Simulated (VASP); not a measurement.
# KCl (Fm-3m) in VASP: notebook

The runs below take KCl through single point, with PBEsol, PBE, r2SCAN.

Program: VASP 6.6.1. These are calculated values, not measurements. Logs are shortened: lines on timing, memory, paths and dates and some standing lists are left out, and cuts for length are marked.

**1. The cell of the first run**

The structure is cubic, space group Fm-3m (No. 225). Conventional cell: a = 6.290 Å, b = 6.290 Å, c = 6.290 Å, α = 90.00°, β = 90.00°, γ = 90.00°. K (site symmetry m-3m) has 6 Cl at 3.14 Å within 4.1 Å. Cl (site symmetry m-3m) has 6 K at 3.14 Å within 4.1 Å.

**2. Single point, PBEsol**

Input file INCAR:

```
SYSTEM = KCl
  PREC = Accurate
  ENCUT = 500
  EDIFF = 1E-6
  ISMEAR = 0
  SIGMA = 0.01
  LREAL = .False.
  LASPH = .True.
  NELM = 120
  ALGO = Normal
  ISIF = 2
  LWAVE = .False.
  LCHARG = .True.
  GGA = PS
  LELF = .True.
  LVHAR = .True.
  NBANDS = 15
  GGA_COMPAT = .False.
```

Input file KPOINTS:

```
regular mesh
0
Gamma
  4 4 4
  0 0 0
```

Input file POSCAR:

```
KCl
1.0
    0.0000000000      3.1448483172      3.1448483172
    3.1448483172      0.0000000000      3.1448483172
    3.1448483172      3.1448483172      0.0000000000
K Cl
1 1
Direct
    0.0000000000      0.0000000000      0.0000000000
    0.5000000000      0.5000000000      0.5000000000
```

Potentials or basis: VASP PAW PBE potentials, release 64 (K_sv, Cl).

Command:

```console
cat potpaw_PBE.64/K_sv/POTCAR potpaw_PBE.64/Cl/POTCAR > POTCAR
mpirun -np 1 vasp_std > vasp.out
```

OUTCAR:

```text
SYSTEM = KCl
   PREC = Accurate
   ENCUT = 500
   EDIFF = 1E-6
   ISMEAR = 0
   LREAL = .False.
   LASPH = .True.
   NELM = 120
   ISIF = 2
   GGA = PS

 ion  position               nearest neighbor table
   1  0.000  0.000  0.000-   2 3.14   2 3.14   2 3.14   2 3.14   2 3.14   2 3.14
   2  0.500  0.500  0.500-   1 3.14   1 3.14   1 3.14   1 3.14   1 3.14   1 3.14

  LATTYP: Found a face centered cubic cell.
 ALAT       =     6.2896966344

  Lattice vectors:

 A1 = (   0.0000000000,   3.1448483172,   3.1448483172)
 A2 = (   3.1448483172,   0.0000000000,   3.1448483172)
 A3 = (   3.1448483172,   3.1448483172,   0.0000000000)

Analysis of symmetry for initial positions (statically):
=====================================================================
 Subroutine PRICEL returns:
 Original cell was already a primitive cell.

 Routine SETGRP: Setting up the symmetry group for a
 face centered cubic supercell.

 Subroutine GETGRP returns: Found 48 space group operations
 (whereof 48 operations were pure point group operations)
 out of a pool of 48 trial point group operations.

The static configuration has the point symmetry O_h .

Analysis of symmetry for dynamics (positions and initial velocities):
=====================================================================
 Subroutine PRICEL returns:
 Original cell was already a primitive cell.

 Routine SETGRP: Setting up the symmetry group for a
 face centered cubic supercell.

 Subroutine GETGRP returns: Found 48 space group operations
 (whereof 48 operations were pure point group operations)
 out of a pool of 48 trial point group operations.

The dynamic configuration has the point symmetry O_h .

 Subroutine INISYM returns: Found 48 space group operations
 (whereof 48 operations are pure point group operations),
 and found     1 'primitive' translations

----------------------------------------------------------------------------------------

                                     Primitive cell

  volume of cell :      62.2055

  direct lattice vectors                    reciprocal lattice vectors
     0.000000000  3.144848317  3.144848317    -0.158990180  0.158990180  0.158990180
     3.144848317  0.000000000  3.144848317     0.158990180 -0.158990180  0.158990180
     3.144848317  3.144848317  0.000000000     0.158990180  0.158990180 -0.158990180

  length of vectors
     4.447487142  4.447487142  4.447487142     0.275379070  0.275379070  0.275379070

  position of ions in fractional coordinates (direct lattice)
     0.000000000  0.000000000  0.000000000
     0.500000000  0.500000000  0.500000000

  ion indices of the primitive-cell ions
   primitive index   ion index
                 1           1
                 2           2

----------------------------------------------------------------------------------------

 KPOINTS: regular mesh

Automatic generation of k-mesh.
 Grid dimensions read from file:
 generate k-points for:    4    4    4

 Generating k-lattice:

  Cartesian coordinates                     Fractional coordinates (reciprocal lattice)
    -0.039747545  0.039747545  0.039747545     0.250000000  0.000000000  0.000000000
     0.039747545 -0.039747545  0.039747545     0.000000000  0.250000000  0.000000000
     0.039747545  0.039747545 -0.039747545     0.000000000  0.000000000  0.250000000

  Length of vectors
     0.068844767  0.068844767  0.068844767

  Shift w.r.t. Gamma in fractional coordinates (k-lattice)
     0.000000000  0.000000000  0.000000000

 Subroutine IBZKPT returns following result:
 ===========================================

 Found      8 irreducible k-points:

 Following reciprocal coordinates:
            Coordinates               Weight
  0.000000  0.000000  0.000000      1.000000
  0.250000  0.000000  0.000000      8.000000
  0.500000  0.000000  0.000000      4.000000
  0.250000  0.250000  0.000000      6.000000
  0.500000  0.250000  0.000000     24.000000
 -0.250000  0.250000  0.000000     12.000000
  0.500000  0.500000  0.000000      3.000000
 -0.250000  0.500000  0.250000      6.000000
   k-points           NKPTS =      8   k-points in BZ     NKDIM =      8   number of bands    NBANDS=     15
   number of dos      NEDOS =    301   number of ions     NIONS =      2
   total plane-waves  NPLWV =  32768
   dimension x,y,z NGX =    32 NGY =   32 NGZ =   32
   dimension x,y,z NGXF=    64 NGYF=   64 NGZF=   64
   ions per type =               1   1
   NGX,Y,Z   is equivalent  to a cutoff of  11.96, 11.96, 11.96 a.u.
   NGXF,Y,Z  is equivalent  to a cutoff of  23.92, 23.92, 23.92 a.u.
 SYSTEM =  KCl
   PREC   = accura    normal or accurate (medium, high low for compatibility)
   ISTART =      0    job   : 0-new  1-cont  2-samecut
   ICHARG =      2    charge: 1-file 2-atom 10-const
   ISPIN  =      1    spin polarized calculation?
   LNONCOLLINEAR =      F non collinear calculations
   LSORBIT =      F    spin-orbit coupling
   LASPH  =      T    aspherical Exc in radial PAW
   ENCUT  =  500.0 eV  36.75 Ry    6.06 a.u.   8.11  8.11  8.11*2*pi/ulx,y,z
   NELM   =    120;   NELMIN=  2; NELMDL= -5     # of ELM steps
   EDIFF  = 0.1E-05   stopping-criterion for ELM
   LREAL  =      F    real-space projection
   EDIFFG = 0.1E-04   stopping-criterion for IOM
   NSW    =      0    number of steps for IOM
   IBRION =     -1    ionic relax: 0-MD 1-quasi-New 2-CG
   NFREE  =      0    steps in history (QN), initial steepest desc. (CG)
   ISIF   =      2    stress and relaxation
   ISYM   =      2    0-nonsym 1-usesym 2-fastsym
   POTIM  = 0.5000    time-step for ionic-motion
   TEBEG  =    0.0;   TEEND  =   0.0 temperature during run
   PSTRESS=    0.0 pullay stress
   NELECT =      16.0000    total number of electrons
   NUPDOWN=      -1.0000    fix difference up-down
   EMIN   =  10.00;   EMAX   =-10.00  energy-range for DOS
   EFERMI =   0.00;   METHOD = LEGACY
   ISMEAR =     0;   SIGMA  =   0.01  broadening in eV -4-tet -1-fermi 0-gaus
   EFERMI_NEDOS =   21; number of points for ismear=-14 and -15
   IALGO  =     38    algorithm
   IMIX   =      4    mixing-type and parameters
     AMIX     =   0.40;   BMIX     =  1.00
     AMIX_MAG =   1.60;   BMIX_MAG =  1.00
  volume/ion in A,a.u.               =      31.10       209.89
  Fermi-wavevector in a.u.,A,eV,Ry     =   1.041130  1.967451 14.748069  1.083952
  Thomas-Fermi vector in A             =   2.175737
   LORBIT       =      0    0 simple, 1 ext, 2 COOP (PROOUT), +10 PAW based schemes
   GGA     = PS    functional components
   LHFCALC =     F    Hartree Fock is set to
   AEXX    =    0.0000 exact exchange contribution
   IVDW    =     0    specifies the selected vdW correction
   LEPSILON=     F    determine dielectric tensor
   LRPA    =     F    only Hartree local field effects (RPA)
 non-spin polarized calculation
 Gauss-broadening in eV      SIGMA  =   0.01
  energy-cutoff  :      500.00
  volume of cell :       62.21
 maximum number of plane-waves:      1604
   NGX = 17   NGY = 17   NGZ = 17

 number of electron      16.0000001 magnetization

 Free energy of the ion-electron system (eV)
  ---------------------------------------------------
  ext. energy  EPLUGINS =         0.00000000
  ---------------------------------------------------
  free energy    TOTEN  =        -7.02198668 eV

  energy without entropy =       -7.02198668  energy(sigma->0) =       -7.02198668

 E-fermi :  -1.7479     XC(G=0):  -7.7266

 val. band max:       -1.8991571716   @ k =   0.0000   0.0000   0.0000
 cond. band min:       3.1279040516   @ k =   0.0000   0.0000   0.0000
 fundamental gap:      5.0270612232
 Fermi energy:        -1.7479186420

 k-point     1 :       0.0000    0.0000    0.0000
  band No.  band energies     occupation
      1     -28.9405      2.00000
      2     -13.9921      2.00000
      3     -12.4668      2.00000
      4     -12.4668      2.00000
      5     -12.4668      2.00000
      6      -1.8992      2.00000
      7      -1.8992      2.00000
      8      -1.8992      2.00000
      9       3.1279      0.00000
     10       6.3959      0.00000
     11       6.3959      0.00000
     12       6.3959      0.00000
     13       7.2823      0.00000
     14       7.2823      0.00000
     15      10.8546      0.00000

 k-point     2 :       0.2500    0.0000    0.0000
  band No.  band energies     occupation
      1     -28.9350      2.00000
      2     -14.0894      2.00000
      3     -12.4717      2.00000
      4     -12.4717      2.00000
      5     -12.3420      2.00000
      6      -2.5076      2.00000
      7      -2.0727      2.00000
      8      -2.0727      2.00000
      9       4.3979      0.00000
     10       6.1565      0.00000
     11       7.1563      0.00000
     12       7.1563      0.00000
     13       8.0895      0.00000
     14       8.0895      0.00000
     15      11.6707      0.00000

 k-point     3 :       0.5000    0.0000    0.0000
  band No.  band energies     occupation
      1     -28.9294      2.00000
      2     -14.1749      2.00000
      3     -12.4765      2.00000
      4     -12.4765      2.00000
      5     -12.2280      2.00000
      6      -2.9874      2.00000
      7      -2.2340      2.00000
      8      -2.2340      2.00000
      9       5.5312      0.00000
     10       6.5938      0.00000
     11       8.5850      0.00000
     12       8.5850      0.00000
     13       9.4090      0.00000
     14       9.4090      0.00000
     15      10.1401      0.00000
[... 55 lines left out ...]
 k-point     7 :       0.5000    0.5000    0.0000
  band No.  band energies     occupation
      1     -28.9262      2.00000
      2     -13.8889      2.00000
      3     -12.6157      2.00000
      4     -12.5251      2.00000
      5     -12.5251      2.00000
      6      -2.5757      2.00000
      7      -2.1282      2.00000
      8      -2.1282      2.00000
      9       4.5004      0.00000
     10       6.3354      0.00000
     11       8.0140      0.00000
     12       8.2896      0.00000
     13       8.6746      0.00000
     14       9.7910      0.00000
     15       9.7910      0.00000

 k-point     8 :      -0.2500    0.5000    0.2500
  band No.  band energies     occupation
      1     -28.9260      2.00000
      2     -13.9843      2.00000
      3     -12.5703      2.00000
      4     -12.5703      2.00000
      5     -12.3786      2.00000
      6      -2.4007      2.00000
      7      -2.3866      2.00000
      8      -2.3866      2.00000
      9       6.0167      0.00000
     10       6.0167      0.00000
     11       7.4739      0.00000
     12       7.8856      0.00000
     13       9.8069      0.00000
     14       9.8179      0.00000
     15      10.0826      0.00000

------------------------ aborting loop because EDIFF is reached ----------------------------------------

  FORCE on cell =-STRESS in cart. coord.  units (eV):
  Direction    XX          YY          ZZ          XY          YZ          ZX
  --------------------------------------------------------------------------------------
  -------------------------------------------------------------------------------------
  Total       -0.1368548     -0.1368548     -0.1368548      0.0000000     -0.0000000      0.0000000
  in kB       -3.5248575     -3.5248575     -3.5248575      0.0000000     -0.0000000      0.0000000
  external PRESSURE =      -3.5248575 kB  Pullay stress =       0.0000000 kB

 VOLUME and BASIS-vectors are now :
 -----------------------------------------------------------------------------
  energy-cutoff  :      500.00
  volume of cell :       62.21
      direct lattice vectors                 reciprocal lattice vectors
     0.000000000  3.144848317  3.144848317    -0.158990180  0.158990180  0.158990180
     3.144848317  0.000000000  3.144848317     0.158990180 -0.158990180  0.158990180
     3.144848317  3.144848317  0.000000000     0.158990180  0.158990180 -0.158990180

 POSITION                                       TOTAL-FORCE (eV/Angst)
 -----------------------------------------------------------------------------------
      0.00000      0.00000      0.00000         0.000000     -0.000000      0.000000
      3.14485      3.14485      3.14485        -0.000000      0.000000     -0.000000
 -----------------------------------------------------------------------------------
    total drift:                                0.000000     -0.000000     -0.000000

  FREE ENERGIE OF THE ION-ELECTRON SYSTEM (eV)
  ---------------------------------------------------
  free  energy   TOTEN  =        -7.0219866780 eV

  energy  without entropy=       -7.0219866780  energy(sigma->0) =       -7.02198668
```

Wall time 15 s (1 thread of AMD EPYC 7R43 (Zen 3), shared host); peak memory 0.14 GiB.

What came out:

- Free energy: -7.0220 eV
- Pressure: -0.4 GPa
- Band gap on the k mesh: 5.03 eV

Caveat: the k points lie up to 0.43 Å⁻¹ apart; the PAW data sets were made with another functional, which shifts forces and pressure a little.

[end of part 1 of 2]
